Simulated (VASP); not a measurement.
# B16P16H (a cell with a defect) in VASP: single point with PBE

Aim: the single point of B16P16H (a cell with a defect) with PBE.

Program: VASP 6.6.1. These are calculated values, not measurements. Logs are shortened: lines on timing, memory, paths and dates and some standing lists are left out, and cuts for length are marked.

## (1) The cell of the first run

The cell holds a defect, 33 atoms: a = 7.878 Å, b = 7.878 Å, c = 7.878 Å, α = 109.47°, β = 109.47°, γ = 109.47°.

## (2) Single point, PBE

INCAR reads:

```
SYSTEM = B16P16H
  PREC = Accurate
  ENCUT = 420
  EDIFF = 1E-6
  ISMEAR = -1
  SIGMA = 0.01
  LREAL = Auto
  LASPH = .True.
  NELM = 120
  ALGO = Normal
  ISIF = 2
  LWAVE = .False.
  LCHARG = .False.
  GGA = PE
  NBANDS = 86
  NELECT = 130.0
  GGA_COMPAT = .False.
```

KPOINTS reads:

```
Automatic mesh
0
Gamma
  1 1 1
  0.25 0.25 0.25
```

POSCAR reads:

```
B16P16H
1.0
   -4.5480984000      4.5480984000     -4.5480984000
    4.5480984000      4.5480984000      4.5480984000
    4.5480984000     -4.5480984000     -4.5480984000
B P H
16 16 1
Direct
    0.0020129292      0.0002773687     -0.0007978060
   -0.0039185608      0.2471628582      0.7440144655
   -0.0008982875      0.4988160546      0.4977423092
    0.0050123146      0.7516285268      0.2484906659
    0.2512930459      0.0003033136      0.7499679426
    0.2513251472      0.2495661703      0.4977805669
    0.2519543113      0.4995437214      0.2484691184
    0.2494164374      0.7463921625     -0.0026563849
    0.5005572219     -0.0025465588      0.4995405332
    0.5005578815      0.2480204694      0.2484794524
    0.5005483171      0.4996677293      0.0001708406
    0.5005570020      0.7515987341      0.7528767407
    0.7516928394     -0.0024709228      0.2484838499
    0.7498198588      0.2495649610     -0.0007672437
    0.7497856687      0.4987959363      0.7470157198
    0.7492061957      0.7481741160      0.4971255679
    0.0026771628     -0.0001533608      0.7506105189
   -0.0009020253      0.2478986602      0.4973964503
   -0.0015626311      0.4977240598      0.2484884672
    0.0020116100      0.7493581273     -0.0011434449
    0.2516751836     -0.0010246040      0.4981137831
    0.2510768017      0.2497554802      0.2484830803
    0.2480326723      0.4949331131     -0.0039918881
    0.2509725823      0.7493629645      0.7499238583
    0.5005573318     -0.0043127915      0.2484774736
    0.5005579914      0.2498116575     -0.0009364353
    0.5005549132      0.4977341739      0.7464297606
    0.5005611796      0.7472590083      0.5006943122
    0.7501353753     -0.0010582445     -0.0004937228
    0.7494326640      0.2478562249      0.7469957114
    0.7500444581      0.4992367799      0.4979700967
    0.7530606638      0.7474488679      0.2485363993
    0.5005199536      0.6101944716      0.2483691866
```

Potentials or basis: VASP PAW PBE potentials, release 64 (B, P, H).

Launch:

```sh
> cat potpaw_PBE.64/B/POTCAR potpaw_PBE.64/P/POTCAR potpaw_PBE.64/H/POTCAR > POTCAR
> mpirun -np 1 vasp_std > vasp.out
```

OUTCAR:

```text
SYSTEM = B16P16H
   PREC = Accurate
   ENCUT = 420
   EDIFF = 1E-6
   ISMEAR = -1
   LREAL = Auto
   LASPH = .True.
   NELM = 120
   ISIF = 2
   GGA = PE
   NELECT = 130.0

 ion  position               nearest neighbor table
   1  0.002  0.000  0.999-  17 1.96  22 1.96  20 1.98  29 1.98
   2  0.996  0.247  0.744-  18 1.95  30 1.95  23 1.97  17 1.98
   3  0.999  0.499  0.498-  19 1.96  31 1.96  18 1.98  24 1.98
   4  0.005  0.752  0.248-  20 1.95  21 1.95  32 1.97  19 1.98
   5  0.251  0.000  0.750-  17 1.96  26 1.96  24 1.98  21 1.98
   6  0.251  0.250  0.498-  27 1.96  22 1.96  21 1.98  18 1.98
[... 14 lines left out ...]
  21  0.252  0.999  0.498-   4 1.95   9 1.96   6 1.98   5 1.98
  22  0.251  0.250  0.248-   1 1.96   6 1.96   7 1.97  10 1.97
  23  0.248  0.495  0.996-  33 1.92  11 1.97   7 1.97   8 1.97   2 1.97
  24  0.251  0.749  0.750-  12 1.95   8 1.96   5 1.98   3 1.98
  25  0.501  0.996  0.248-   9 1.97  13 1.97   8 1.97  10 1.99
  26  0.501  0.250  0.999-  14 1.96   5 1.96  11 1.97  10 1.97
  27  0.501  0.498  0.746-  15 1.96   6 1.96  12 1.98  11 1.99
  28  0.501  0.747  0.501-  33 1.92   7 1.97  16 1.97   9 1.97  12 1.98
  29  0.750  0.999  1.000-  12 1.95  13 1.96  14 1.98   1 1.98
  30  0.749  0.248  0.747-   2 1.95   9 1.96  15 1.98  14 1.98
  31  0.750  0.499  0.498-   3 1.96  15 1.96  16 1.97  10 1.97
  32  0.753  0.747  0.249-  33 1.92  11 1.97  16 1.97  13 1.97   4 1.97
  33  0.501  0.610  0.248-  28 1.92  23 1.92  32 1.92

  LATTYP: Found a body centered cubic cell.
 ALAT       =     9.0961968000

  Lattice vectors:

 A1 = (  -4.5480984000,   4.5480984000,  -4.5480984000)
 A2 = (   4.5480984000,   4.5480984000,   4.5480984000)
 A3 = (   4.5480984000,  -4.5480984000,  -4.5480984000)

Analysis of symmetry for initial positions (statically):
=====================================================================
 Subroutine PRICEL returns:
 Original cell was already a primitive cell.

 Routine SETGRP: Setting up the symmetry group for a
 body centered cubic supercell.

 Subroutine GETGRP returns: Found  1 space group operations
 (whereof  1 operations were pure point group operations)
 out of a pool of 48 trial point group operations.

The static configuration has the point symmetry C_1 .

Analysis of symmetry for dynamics (positions and initial velocities):
=====================================================================
 Subroutine PRICEL returns:
 Original cell was already a primitive cell.

 Routine SETGRP: Setting up the symmetry group for a
 body centered cubic supercell.

 Subroutine GETGRP returns: Found  1 space group operations
 (whereof  1 operations were pure point group operations)
 out of a pool of 48 trial point group operations.

The dynamic configuration has the point symmetry C_1 .

 Subroutine INISYM returns: Found  1 space group operations
 (whereof  1 operations are pure point group operations),
 and found     1 'primitive' translations

----------------------------------------------------------------------------------------

                                     Primitive cell

  volume of cell :     376.3133

  direct lattice vectors                    reciprocal lattice vectors
    -4.548098400  4.548098400 -4.548098400     0.000000000  0.109936056 -0.109936056
     4.548098400  4.548098400  4.548098400     0.109936056  0.109936056  0.000000000
     4.548098400 -4.548098400 -4.548098400     0.109936056  0.000000000 -0.109936056

  length of vectors
     7.877537507  7.877537507  7.877537507     0.155473061  0.155473061  0.155473061

  position of ions in fractional coordinates (direct lattice)
     0.002012929  0.000277369  0.999202194
     0.996081439  0.247162858  0.744014466
     0.999101712  0.498816055  0.497742309
     0.005012315  0.751628527  0.248490666
     0.251293046  0.000303314  0.749967943
     0.251325147  0.249566170  0.497780567
[... 25 lines left out ...]
     0.753060664  0.747448868  0.248536399
     0.500519954  0.610194472  0.248369187

  ion indices of the primitive-cell ions
   primitive index   ion index
                 1           1
                 2           2
                 3           3
                 4           4
                 5           5
                 6           6
[... 25 lines left out ...]
                32          32
                33          33

----------------------------------------------------------------------------------------

 KPOINTS: Automatic mesh

Automatic generation of k-mesh.
 Grid dimensions read from file:
 generate k-points for:    1    1    1

 Generating k-lattice:

  Cartesian coordinates                     Fractional coordinates (reciprocal lattice)
     0.000000000  0.109936056 -0.109936056     1.000000000  0.000000000  0.000000000
     0.109936056  0.109936056  0.000000000     0.000000000  1.000000000  0.000000000
     0.109936056  0.000000000 -0.109936056     0.000000000  0.000000000  1.000000000

  Length of vectors
     0.155473061  0.155473061  0.155473061

  Shift w.r.t. Gamma in fractional coordinates (k-lattice)
     0.250000000  0.250000000  0.250000000

 Subroutine IBZKPT returns following result:
 ===========================================

 Found      1 irreducible k-points:

 Following reciprocal coordinates:
            Coordinates               Weight
  0.250000  0.250000  0.250000      2.000000
   k-points           NKPTS =      1   k-points in BZ     NKDIM =      1   number of bands    NBANDS=     86
   number of dos      NEDOS =    301   number of ions     NIONS =     33
   total plane-waves  NPLWV = 157464
   dimension x,y,z NGX =    54 NGY =   54 NGZ =   54
   dimension x,y,z NGXF=   108 NGYF=  108 NGZF=  108
   ions per type =              16  16   1
   NGX,Y,Z   is equivalent  to a cutoff of  11.40, 11.40, 11.40 a.u.
   NGXF,Y,Z  is equivalent  to a cutoff of  22.79, 22.79, 22.79 a.u.
 SYSTEM =  B16P16H
   PREC   = accura    normal or accurate (medium, high low for compatibility)
   ISTART =      0    job   : 0-new  1-cont  2-samecut
   ICHARG =      2    charge: 1-file 2-atom 10-const
   ISPIN  =      1    spin polarized calculation?
   LNONCOLLINEAR =      F non collinear calculations
   LSORBIT =      F    spin-orbit coupling
   LASPH  =      T    aspherical Exc in radial PAW
   ENCUT  =  420.0 eV  30.87 Ry    5.56 a.u.  13.16 13.16 13.16*2*pi/ulx,y,z
   NELM   =    120;   NELMIN=  2; NELMDL= -5     # of ELM steps
   EDIFF  = 0.1E-05   stopping-criterion for ELM
   LREAL  =      T    real-space projection
   EDIFFG = 0.1E-04   stopping-criterion for IOM
   NSW    =      0    number of steps for IOM
   IBRION =     -1    ionic relax: 0-MD 1-quasi-New 2-CG
   NFREE  =      0    steps in history (QN), initial steepest desc. (CG)
   ISIF   =      2    stress and relaxation
   ISYM   =      2    0-nonsym 1-usesym 2-fastsym
   POTIM  = 0.5000    time-step for ionic-motion
   TEBEG  =    0.0;   TEEND  =   0.0 temperature during run
   PSTRESS=    0.0 pullay stress
   NELECT =     130.0000    total number of electrons
   NUPDOWN=      -1.0000    fix difference up-down
   EMIN   =  10.00;   EMAX   =-10.00  energy-range for DOS
   EFERMI =   0.00;   METHOD = LEGACY
   ISMEAR =    -1;   SIGMA  =   0.01  broadening in eV -4-tet -1-fermi 0-gaus
   EFERMI_NEDOS =   21; number of points for ismear=-14 and -15
   IALGO  =     38    algorithm
   IMIX   =      4    mixing-type and parameters
     AMIX     =   0.40;   BMIX     =  1.00
     AMIX_MAG =   1.60;   BMIX_MAG =  1.00
  volume/ion in A,a.u.               =      11.40        76.95
  Fermi-wavevector in a.u.,A,eV,Ry     =   1.148699  2.170726 17.953003  1.319509
  Thomas-Fermi vector in A             =   2.285372
   LORBIT       =      0    0 simple, 1 ext, 2 COOP (PROOUT), +10 PAW based schemes
   GGA     = PE    functional components
   LHFCALC =     F    Hartree Fock is set to
   AEXX    =    0.0000 exact exchange contribution
   IVDW    =     0    specifies the selected vdW correction
   LEPSILON=     F    determine dielectric tensor
   LRPA    =     F    only Hartree local field effects (RPA)
 non-spin polarized calculation
  energy-cutoff  :      420.00
  volume of cell :      376.31
 maximum number of plane-waves:      7416
 NGX is ok and might be reduce to    54
   NGX = 27   NGY = 27   NGZ = 27

 number of electron     129.9999992 magnetization

 Free energy of the ion-electron system (eV)
  ---------------------------------------------------
  ext. energy  EPLUGINS =         0.00000000
  ---------------------------------------------------
  free energy    TOTEN  =      -196.83429230 eV

  energy without entropy =     -196.83429230  energy(sigma->0) =     -196.83429230

 E-fermi :   8.5953     XC(G=0): -10.9416

 val. band max:        8.3037868118   @ k =   0.2500   0.2500   0.2500
 cond. band min:       9.7881909654   @ k =   0.2500   0.2500   0.2500
 fundamental gap:      1.4844041536
 Fermi energy:         8.5953337056

 k-point     1 :       0.2500    0.2500    0.2500
  band No.  band energies     occupation
      1      -7.1370      2.00000
      2      -6.9606      2.00000
      3      -6.9315      2.00000
      4      -6.9305      2.00000
      5      -4.6467      2.00000
      6      -4.3848      2.00000
[... 69 lines left out ...]
     76       9.9411      0.00000
     77      11.1366      0.00000
 [bands above 77 left out]

------------------------ aborting loop because EDIFF is reached ----------------------------------------

  FORCE on cell =-STRESS in cart. coord.  units (eV):
  Direction    XX          YY          ZZ          XY          YZ          ZX
  --------------------------------------------------------------------------------------
  -------------------------------------------------------------------------------------
  Total       14.3439850     14.3767105     14.3834793     -4.5422157     -4.5771458     -4.5463770
  in kB       61.0704129     61.2097438     61.2385623    -19.3387673    -19.4874846    -19.3564843
  external PRESSURE =      61.1729063 kB  Pullay stress =       0.0000000 kB

 VOLUME and BASIS-vectors are now :
 -----------------------------------------------------------------------------
  energy-cutoff  :      420.00
  volume of cell :      376.31
      direct lattice vectors                 reciprocal lattice vectors
    -4.548098400  4.548098400 -4.548098400     0.000000000  0.109936056 -0.109936056
     4.548098400  4.548098400  4.548098400     0.109936056  0.109936056  0.000000000
     4.548098400 -4.548098400 -4.548098400     0.109936056  0.000000000 -0.109936056

 POSITION                                       TOTAL-FORCE (eV/Angst)
 -----------------------------------------------------------------------------------
      4.53658     -4.53405     -4.55236        -0.000862      0.001422      0.002023
     -0.02230      2.27055     -6.79001         0.001546     -0.000644      0.001601
     -0.01157      4.54890     -4.53913        -0.000846      0.001831      0.001777
      4.52584      2.31112      2.26552         0.000713      0.002363     -0.001041
      2.26940     -2.26664     -4.55245         0.001402      0.000096      0.001664
      2.25595      0.01415     -2.27195         0.001933      0.000528     -0.000763
[... 25 lines left out ...]
      1.10485      5.69410     -1.15589         0.001206     -0.001155     -0.001906
      1.62842      3.92203     -0.63080        -0.000502     -0.000201     -0.000814
 -----------------------------------------------------------------------------------
    total drift:                               -0.006319      0.001461     -0.000958

  FREE ENERGIE OF THE ION-ELECTRON SYSTEM (eV)
  ---------------------------------------------------
  free  energy   TOTEN  =      -196.8342923025 eV

  energy  without entropy=     -196.8342923025  energy(sigma->0) =     -196.83429230
```

Run time: 79 s. Hardware: 1 thread of Intel Xeon (Emerald Rapids), shared host; peak memory 0.39 GiB.

Results:

* Free energy: -196.8343 eV
* Largest force: 0.018 eV/Å

Forces in eV/Å, atoms in the order of the input:
```
B   -0.001  0.001  0.002
B    0.002 -0.001  0.002
B   -0.001  0.002  0.002
B    0.001  0.002 -0.001
B    0.001  0.000  0.002
B    0.002  0.001 -0.001
B   -0.008  0.006  0.000
B   -0.004 -0.001  0.002
B    0.004 -0.003 -0.003
B    0.003  0.000  0.000
B    0.001  0.002  0.001
B   -0.004  0.002  0.003
B   -0.004  0.001 -0.001
B    0.001  0.001  0.000
B    0.002 -0.001  0.001
B   -0.009 -0.001  0.009
P   -0.002  0.000 -0.004
P   -0.002 -0.003  0.002
P   -0.002 -0.004 -0.001
P   -0.001  0.001 -0.003
P   -0.003  0.001  0.001
P    0.002 -0.001  0.002
P    0.001 -0.001 -0.001
P    0.004 -0.002 -0.001
P    0.000  0.002  0.002
P   -0.002  0.001  0.002
P   -0.002 -0.002 -0.002
P    0.016 -0.005 -0.007
P    0.004 -0.001 -0.003
P   -0.003  0.002  0.001
P    0.002  0.003 -0.001
P    0.001 -0.001 -0.002
H   -0.001  0.000 -0.001
```

Levels at points of the mesh, in eV from the Fermi level:
```tsv
k point	band 62	band 63	band 64	band 65	band 66	band 67	band 68	band 69
(0.25, 0.25, 0.25)	-2.33	-2.27	-2.27	-0.29	1.19	1.25	1.25	1.27
```

Caveat: the k points lie up to 0.98 Å⁻¹ apart, too coarse for converged energies, forces and pressures; the cell carries a net charge on a neutralising background, which shifts energy and pressure; the cell is charged against a uniform background, so pressure and absolute levels hang on convention.
